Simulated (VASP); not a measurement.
The system is N, in a box.

```
N
1.0
    10.50000    0.00000    0.00000
     0.00000   11.00000    0.00000
     0.00000    0.00000   11.50000
N
1
Direct
  0.50000 0.50455 0.50000
```

Base run:

| Item | Value |
| --- | --- |
| Program | VASP 6.6.1 |
| Functional | RPBE |
| Potentials or basis | VASP PAW PBE potentials, release 64 (N) |
| Cutoff | 520 eV |
| k mesh | 1 × 1 × 1 |
| Occupations | gaussian, width 0.005 eV |
| Spin | collinear spin, ferromagnetic start |
| Starting moments | [3.1] μB |

Its results: gap between the frontier levels 4.19 eV; net moment 3.00 μB per cell; site moments N +1.95 μB.

Problem. The run is repeated on the same cell with these changes: functional from RPBE to LDA; potentials or basis from VASP PAW PBE potentials, release 64 (N) to VASP PAW LDA potentials, release 64 (N). What comes out?

Solution. Gap between the frontier levels 3.88 eV; net moment 3.00 μB per cell; site moments N +1.93 μB.

Wall time of the runs: LDA single point, 2.6 min; RPBE single point, 3.5 min. They ran on one MPI rank of Intel Xeon (Emerald Rapids). Launch command: `mpirun -np 1 vasp_gam > vasp.out`. This isn't a like-for-like benchmark. The hosts were shared with other jobs, which can slow a run.
